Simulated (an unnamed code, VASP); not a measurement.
Two plane-wave programs on TiO2

Contents of POSCAR:

```
TiO2
1.0
    9.4011213070      0.0000000000      0.0000000000
    0.0000000000      2.9594005195      0.0000000000
    0.0000000000      0.0000000000      4.8867236777
Ti O
4 8
Direct
    0.1365110972      0.2500000000      0.9131101482
    0.8634889028      0.7500000000      0.0868898518
    0.3634889028      0.7500000000      0.4131101482
    0.6365110972      0.2500000000      0.5868898518
    0.2646972349      0.2500000000      0.6211638877
    0.7353027651      0.7500000000      0.3788361123
    0.2353027651      0.7500000000      0.1211638877
    0.7646972349      0.2500000000      0.8788361123
    0.9736447403      0.2500000000      0.2075646058
    0.0263552597      0.7500000000      0.7924353942
    0.5263552597      0.7500000000      0.7075646058
    0.4736447403      0.2500000000      0.2924353942
```

INCAR.step1

```
ALGO = Normal
EDIFF = 1E-4
ENCUT = 520
GGA = PE
ISMEAR = 0
LASPH = True
LCHARG = False
LREAL = False
LWAVE = True
NBANDS = 60
NELM = 100
PREC = Accurate
SIGMA = 0.02
```

INCAR.step2

```
ALGO = Normal
EDIFF = 1E-6
ENCUT = 520
ISIF = 2
ISMEAR = 0
ISTART = 1
LASPH = True
LCHARG = False
LMIXTAU = True
LREAL = False
LWAVE = False
METAGGA = R2SCAN
NBANDS = 60
NELM = 100
PREC = Accurate
SIGMA = 0.02
```

The input KPOINTS:

```
k-points
0
Gamma
  4 8 6
```

Input for the unnamed code:

```yaml
crystal:
  lattice:
    - [9.401121307, 0.0, 0.0]
    - [0.0, 2.9594005195, 0.0]
    - [0.0, 0.0, 4.8867236777]
  atoms:
    - { symbol: Ti, position: [0.1365110972, 0.25, 0.9131101482] }
    - { symbol: Ti, position: [0.8634889028, 0.75, 0.0868898518] }
    - { symbol: Ti, position: [0.3634889028, 0.75, 0.4131101482] }
    - { symbol: Ti, position: [0.6365110972, 0.25, 0.5868898518] }
    - { symbol: O, position: [0.2646972349, 0.25, 0.6211638877] }
    - { symbol: O, position: [0.7353027651, 0.75, 0.3788361123] }
    - { symbol: O, position: [0.2353027651, 0.75, 0.1211638877] }
    - { symbol: O, position: [0.7646972349, 0.25, 0.8788361123] }
    - { symbol: O, position: [0.9736447403, 0.25, 0.2075646058] }
    - { symbol: O, position: [0.0263552597, 0.75, 0.7924353942] }
    - { symbol: O, position: [0.5263552597, 0.75, 0.7075646058] }
    - { symbol: O, position: [0.4736447403, 0.25, 0.2924353942] }
basis:
  ecutwfc: 500
kpoints:
  mp_grid: { grid: [4, 8, 6] }
hamiltonian:
  xc: r2scan
scf:
  occupations: { method: gaussian, width: 0.02 }
output:
  forces: false
  stress: false
  eigenvalues: true
  eigenstates:
    kpoints:
      - [0.0, -0.0625, 0.0]
      - [0.029924699, -0.0625, 0.0]
      - [-0.029924699, -0.0625, 0.0]
      - [0.0, -0.053079936, 0.0]
      - [0.0, -0.071920064, 0.0]
      - [0.0, -0.0625, 0.015554925]
      - [0.0, -0.0625, -0.015554925]
      - [0.021159957, -0.055839009, 0.0]
      - [-0.021159957, -0.069160991, 0.0]
      - [0.021159957, -0.0625, 0.010998993]
      - [-0.021159957, -0.0625, -0.010998993]
      - [0.0, -0.055839009, 0.010998993]
      - [0.0, -0.069160991, -0.010998993]
      - [0.017277033, -0.057061323, 0.00898064]
      - [-0.017277033, -0.067938677, -0.00898064]
      - [0.0, 0.260417, 0.0]
      - [0.029924699, 0.260417, 0.0]
      - [-0.029924699, 0.260417, 0.0]
      - [0.0, 0.269837064, 0.0]
      - [0.0, 0.250996936, 0.0]
      - [0.0, 0.260417, 0.015554925]
      - [0.0, 0.260417, -0.015554925]
      - [0.021159957, 0.267077991, 0.0]
      - [-0.021159957, 0.253756009, 0.0]
      - [0.021159957, 0.260417, 0.010998993]
      - [-0.021159957, 0.260417, -0.010998993]
      - [0.0, 0.267077991, 0.010998993]
      - [0.0, 0.253756009, -0.010998993]
      - [0.017277033, 0.265855677, 0.00898064]
      - [-0.017277033, 0.254978323, -0.00898064]
    e_range: [-4.453448, 4.453448]
checkpoint:
  read: start.run
  write: ck
  compress: false
  write_wavefunctions: false
  write_every: 100000
```

Alike in both runs: task single point; functional r2SCAN; k mesh 4 × 8 × 6; occupations gaussian, width 0.02 eV; no spin polarisation.

```csv
,VASP,unnamed code
version,VASP 6.6.1,unnamed code
potentials or method,"VASP PAW PBE potentials, release 64 (Ti_sv, O)","scalar-relativistic, plane waves, PAW"
plane-wave cutoff (eV),520,500
valence electrons in the cell,96,96
```

```tsv
	VASP	unnamed code	unnamed code less VASP
gap on the k mesh at the Fermi level (eV)	2.98	2.96	-0.024
least direct gap on the mesh (eV)	3.11	3.09	-0.021
```

VASP's potentials were made for PBE, not for r2SCAN. The functional is the same, so the differences come from potentials, cutoffs and numerics.

Cost of the runs:

- unnamed code: 27 s of wall time on 2 threads of an Arm Neoverse V2, started by `dft run input.yaml --threads 2 --pin off --max-ram 5120MiB --backend cpu --events-out ev --progress --plain --runs-dir out`.

Each time is that of a single run on a host shared with other jobs, which can slow it. A run may also have computed things that aren't shown. The unnamed code was a development build. These times show the scale of the cost.
